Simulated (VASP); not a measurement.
# EuPt3 (Fm-3m) in VASP: single point with PBEsol

Aim: the single point of EuPt3 with PBEsol.

Program: VASP 6.6.1. These are calculated values, not measurements. Logs are shortened: lines on timing, memory, paths and dates and some standing lists are left out, and cuts for length are marked.

## Step 1: The cell of the first run

It takes space group Fm-3m (No. 225, cubic). Conventional cell: a = 6.878 Å, b = 6.878 Å, c = 6.878 Å, α = 90.00°, β = 90.00°, γ = 90.00°. Eu (site symmetry m-3m) has 14 Pt at 2.98 to 3.44 Å within 3.9 Å. Pt (site symmetry m-3m) has 8 Pt at 2.98 Å and 6 Eu at 3.44 Å within 3.9 Å. Within 3.9 Å of Pt (site symmetry -43m) lie 4 Eu at 2.98 Å and 10 Pt at 2.98 to 3.44 Å.

## Step 2: Single point, PBEsol, collinear spin, ferromagnetic start

The input, INCAR:

```
PREC = Accurate
ENCUT = 520
EDIFF = 1E-7
ISMEAR = 0
SIGMA = 0.05
LREAL = F
LASPH = T
NELM = 150
ALGO = Normal
ISIF = 2
LWAVE = F
LCHARG = F
ISPIN = 2
MAGMOM = 7 0 0 0
LORBIT = 11
LMAXMIX = 6
GGA = PS
NBANDS = 36
```

The input, KPOINTS:

```
regular mesh
0
Gamma
  8 8 8
```

The input, POSCAR:

```
EuPt3
1.0
    0.0000000000      3.4389409936      3.4389409936
    3.4389409936      0.0000000000      3.4389409936
    3.4389409936      3.4389409936      0.0000000000
Eu Pt
1 3
Direct
    0.0000000000      0.0000000000      0.0000000000
    0.5000000000      0.5000000000      0.5000000000
    0.2500000000      0.2500000000      0.2500000000
    0.7500000000      0.7500000000      0.7500000000
```

Potentials or basis: VASP PAW PBE potentials, release 64 (Eu, Pt).

On the command line:

```bash
$ cat potpaw_PBE.64/Eu/POTCAR potpaw_PBE.64/Pt/POTCAR > POTCAR
$ mpirun -np 1 vasp_std > vasp.out
```

OUTCAR:

```text
PREC = Accurate
   ENCUT = 520
   EDIFF = 1E-7
   ISMEAR = 0
   LREAL = F
   LASPH = T
   NELM = 150
   ISIF = 2
   ISPIN = 2
   LORBIT = 11
   GGA = PS

 ion  position               nearest neighbor table
   1  0.000  0.000  0.000-   3 2.98   4 2.98   4 2.98   4 2.98   4 2.98   3 2.98   3 2.98   3 2.98
                             2 3.44   2 3.44   2 3.44   2 3.44   2 3.44   2 3.44
   2  0.500  0.500  0.500-   3 2.98   4 2.98   3 2.98   3 2.98   3 2.98   4 2.98   4 2.98   4 2.98
                             1 3.44   1 3.44   1 3.44   1 3.44   1 3.44   1 3.44
   3  0.250  0.250  0.250-   1 2.98   2 2.98   1 2.98   1 2.98   1 2.98   2 2.98   2 2.98   2 2.98
                             4 3.44   4 3.44   4 3.44   4 3.44   4 3.44   4 3.44
   4  0.750  0.750  0.750-   1 2.98   2 2.98   2 2.98   2 2.98   2 2.98   1 2.98   1 2.98   1 2.98
                             3 3.44   3 3.44   3 3.44   3 3.44   3 3.44   3 3.44

  LATTYP: Found a face centered cubic cell.
 ALAT       =     6.8778819872

  Lattice vectors:

 A1 = (   0.0000000000,   3.4389409936,   3.4389409936)
 A2 = (   3.4389409936,   0.0000000000,   3.4389409936)
 A3 = (   3.4389409936,   3.4389409936,   0.0000000000)

Analysis of symmetry for initial positions (statically):
=====================================================================
 Subroutine PRICEL returns:
 Original cell was already a primitive cell.

 Routine SETGRP: Setting up the symmetry group for a
 face centered cubic supercell.

 Subroutine GETGRP returns: Found 48 space group operations
 (whereof 48 operations were pure point group operations)
 out of a pool of 48 trial point group operations.

The static configuration has the point symmetry O_h .

Analysis of symmetry for dynamics (positions and initial velocities):
=====================================================================
 Subroutine PRICEL returns:
 Original cell was already a primitive cell.

 Routine SETGRP: Setting up the symmetry group for a
 face centered cubic supercell.

 Subroutine GETGRP returns: Found 48 space group operations
 (whereof 48 operations were pure point group operations)
 out of a pool of 48 trial point group operations.

The dynamic configuration has the point symmetry O_h .

Analysis of structural, dynamic, and magnetic symmetry:
=====================================================================
 Subroutine PRICEL returns:
 Original cell was already a primitive cell.

[... 140 lines left out ...]
   LEPSILON=     F    determine dielectric tensor
   LRPA    =     F    only Hartree local field effects (RPA)
 spin polarized calculation
 Gauss-broadening in eV      SIGMA  =   0.05
  energy-cutoff  :      520.00
  volume of cell :       81.34
 maximum number of plane-waves:      2209
   NGX = 19   NGY = 19   NGZ = 19

 number of electron      46.9999993 magnetization       6.5332703

 Free energy of the ion-electron system (eV)
  ---------------------------------------------------
  ext. energy  EPLUGINS =         0.00000000
  ---------------------------------------------------
  free energy    TOTEN  =       -33.55057365 eV

  energy without entropy =      -33.54037409  energy(sigma->0) =      -33.54547387

 E-fermi :   6.1755     XC(G=0): -12.0219

 val. band max:        6.1725740960   @ k =   0.5000   0.1250   0.0000
 cond. band min:       6.1771426851   @ k =   0.5000   0.3750   0.1250
 fundamental gap:      0.0045685891
 Fermi energy:         6.1754842958

 spin component 1

 k-point     1 :       0.0000    0.0000    0.0000
  band No.  band energies     occupation
      1     -34.5740      1.00000
      2     -13.2663      1.00000
      3     -13.2663      1.00000
      4     -13.2663      1.00000
      5      -0.9057      1.00000
      6       1.9927      1.00000
[... 901 lines left out ...]
     34      12.3737      0.00000
     35      12.5297      0.00000

 [... further k-points ...]

 spin component 2

 k-point     1 :       0.0000    0.0000    0.0000
  band No.  band energies     occupation
      1     -31.6644      1.00000
      2     -11.1869      1.00000
      3     -11.1869      1.00000
      4     -11.1869      1.00000
      5      -0.7599      1.00000
      6       2.0430      1.00000
[... 901 lines left out ...]
     34      13.0511      0.00000
     35      13.1039      0.00000

 [... further k-points ...]

 [bands above 35 left out]

------------------------ aborting loop because EDIFF is reached ----------------------------------------

  FORCE on cell =-STRESS in cart. coord.  units (eV):
  Direction    XX          YY          ZZ          XY          YZ          ZX
  --------------------------------------------------------------------------------------
  -------------------------------------------------------------------------------------
  Total       -7.8337951     -7.8337951     -7.8337951     -0.0000000      0.0000000     -0.0000000
  in kB     -154.3045115   -154.3045115   -154.3045115     -0.0000000      0.0000000     -0.0000000
  external PRESSURE =    -154.3045115 kB  Pullay stress =       0.0000000 kB

 VOLUME and BASIS-vectors are now :
 -----------------------------------------------------------------------------
  energy-cutoff  :      520.00
  volume of cell :       81.34
      direct lattice vectors                 reciprocal lattice vectors
     0.000000000  3.438940994  3.438940994    -0.145393597  0.145393597  0.145393597
     3.438940994  0.000000000  3.438940994     0.145393597 -0.145393597  0.145393597
     3.438940994  3.438940994  0.000000000     0.145393597  0.145393597 -0.145393597

 POSITION                                       TOTAL-FORCE (eV/Angst)
 -----------------------------------------------------------------------------------
      0.00000      0.00000      0.00000        -0.000000     -0.000000     -0.000000
      3.43894      3.43894      3.43894        -0.000000     -0.000000     -0.000000
      1.71947      1.71947      1.71947        -0.000000     -0.000000      0.000000
      5.15841      5.15841      5.15841         0.000000      0.000000      0.000000
 -----------------------------------------------------------------------------------
    total drift:                               -0.000000      0.000000      0.000000

  FREE ENERGIE OF THE ION-ELECTRON SYSTEM (eV)
  ---------------------------------------------------
  free  energy   TOTEN  =       -33.5505736451 eV

  energy  without entropy=      -33.5403740851  energy(sigma->0) =      -33.54547387

 total charge

# of ion       s       p       d       f       tot
--------------------------------------------------
    1        2.062   5.704   0.482   6.409  14.657
    2        0.572   0.332   8.028   0.000   8.932
    3        0.611   0.293   8.147   0.000   9.050
    4        0.611   0.293   8.147   0.000   9.050
--------------------------------------------------
tot          3.855   6.622  24.804   6.409  41.689

 magnetization (x)

# of ion       s       p       d       f       tot
--------------------------------------------------
    1       -0.004  -0.085   0.090   6.324   6.324
    2        0.006   0.006  -0.014   0.000  -0.002
    3        0.012   0.018  -0.078   0.000  -0.047
    4        0.012   0.018  -0.078   0.000  -0.047
--------------------------------------------------
tot          0.027  -0.044  -0.080   6.324   6.228
```

OSZICAR:

```text
N       E                     dE             d eps       ncg     rms          rms(c)
DAV:   1     0.297673493648E+03    0.29767E+03   -0.19854E+04  6296   0.537E+03
DAV:   2     0.663382108972E+01   -0.29104E+03   -0.25743E+03  6680   0.637E+02
DAV:   3    -0.296014307183E+02   -0.36235E+02   -0.33902E+02  6324   0.127E+02
[... 16 lines left out ...]
DAV:  20    -0.335505785144E+02    0.15717E-03   -0.22321E-04  7264   0.405E-01    0.998E-02
DAV:  21    -0.335505812892E+02   -0.27748E-05   -0.16468E-05  7192   0.395E-02    0.110E-01
DAV:  22    -0.335505734398E+02    0.78494E-05   -0.11308E-05  6852   0.887E-02    0.466E-02
DAV:  23    -0.335505739082E+02   -0.46839E-06   -0.13126E-06  7136   0.138E-02    0.250E-02
DAV:  24    -0.335505737014E+02    0.20675E-06   -0.17439E-07  3560   0.128E-02    0.790E-03
DAV:  25    -0.335505736451E+02    0.56309E-07   -0.12180E-07  3060   0.714E-03
   1 F= -.33550574E+02 E0= -.33545474E+02  d E =-.101996E-01  mag=     6.5334
```

It took 3.7 min on 1 thread of Intel Xeon 6975P-C (Granite Rapids), shared host; peak memory 0.34 GiB.

What came out:

```
Free energy                                           : -33.5506 eV
Pressure                                              : -15.4 GPa
Net moment                                            : 6.53 μB per cell
Site moments                                          : Eu +6.32; Pt -0.00, -0.05 μB
Valence electrons inside the program's atomic spheres : Eu 14.66; Pt 8.93, 9.05
```

Caveat: the PAW data sets were made with another functional, which shifts forces and pressure a little; spin-orbit coupling is left out, which moves the levels of the heavy elements; without U or exact exchange the f levels are misplaced, which can close gaps and shift moments and volumes.
